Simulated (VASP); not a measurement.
ScZn3:

```
Sc Zn
1.0
     0.00000    3.15639    3.15639
     3.15639    0.00000    3.15639
     3.15639    3.15639    0.00000
Sc Zn
1 3
Cartesian
  0.0000 0.0000 0.0000
  1.5782 1.5782 1.5782
  4.7346 4.7346 4.7346
  3.1564 3.1564 3.1564
```

Base run:

- Program: VASP 6.6.1
- Functional: r2SCAN
- Dispersion: D4
- Potentials or basis: VASP PAW PBE potentials, release 64 (Sc_sv, Zn)
- Cutoff: 550 eV
- k mesh: 8 × 8 × 8
- Occupations: fermi-dirac, width 0.05 eV
- Spin: no spin polarisation

Its results: band gap on the k mesh zero (an odd number of electrons rules out a gap without spin polarisation); pressure -0.9 GPa.

Question: The run is repeated on the same cell with these changes: k mesh from 8 × 8 × 8 to 2 × 2 × 2. What comes out?

Answer: Band gap on the k mesh zero (an odd number of electrons rules out a gap without spin polarisation); pressure -2.4 GPa.

Caveats: some runs use coarse meshes; the PAW data sets were made with another functional, which shifts forces and pressure a little.

Run times: of two timed runs behind this (r2SCAN+D4 single point; inputs of 4 atoms), the shorter took 50 s of wall time and the longer 3.5 min, on one MPI rank of Intel Xeon 8481C. Launch command: `mpirun -np 1 vasp_std > vasp.out`. The hosts were shared with other jobs, which can slow a run.
